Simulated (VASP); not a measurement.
Input of a VASP 6.6.1 run:

File INCAR:

```
PREC     = Accurate       # precision mode
ENCUT    = 500            # plane-wave cutoff, eV
EDIFF    = 1E-6           # SCF threshold, eV
ISMEAR   = 0              # smearing method
SIGMA    = 0.2            # smearing width, eV
LREAL    = False          # projectors in reciprocal space
LASPH    = True           # aspherical terms in the spheres
NELM     = 120            # most SCF steps
ALGO     = Normal         # electronic algorithm
ISIF     = 2              # what is computed and relaxed
LWAVE    = False          # write WAVECAR
LCHARG   = True           # write CHGCAR
GGA      = PE             # functional
LELF     = True           # ELF
LVHAR    = True         
NBANDS   = 28             # bands
GGA_COMPAT= False
```

KPOINTS

```
regular mesh
0
Gamma
  6 6 4
```

Contents of POSCAR:

```
Mo2W
1.0
    2.9947775820      0.0000000000      0.0000000000
   -1.4973887910      2.5935534647      0.0000000000
    0.0000000000      0.0000000000      6.2733357550
Mo W
2 1
Direct
    0.3333333333      0.6666666667      0.3337525878
    0.6666666667      0.3333333333      0.6662474122
    0.0000000000      0.0000000000      0.0000000000
```

Potentials or basis: VASP PAW PBE potentials, release 64 (Mo_sv, W_sv).

Launch:

```sh
$ cat potpaw_PBE.64/Mo_sv/POTCAR potpaw_PBE.64/W_sv/POTCAR > POTCAR
$ mpirun -np 1 vasp_std > vasp.out
```

(1) Predict the largest force.

(2) What does it give for the band gap on the k mesh?

(3) What does it give for the pressure?

Answers

(1) 0.012 eV/Å.

(2) zero (bands 21 and 22 overlap by 1.30 eV).

(3) 0.9 GPa.

Caveat: the k points lie up to 0.40 Å⁻¹ apart, too coarse for converged energies and pressures of a metal; spin-orbit coupling is left out, which moves the levels of the heavy elements.

Time and hardware: the PBE single point behind this (3 atoms in its input) needed 29 s (wall time) on one MPI rank of Intel Xeon 8481C. The host was shared with other jobs, which can slow a run.
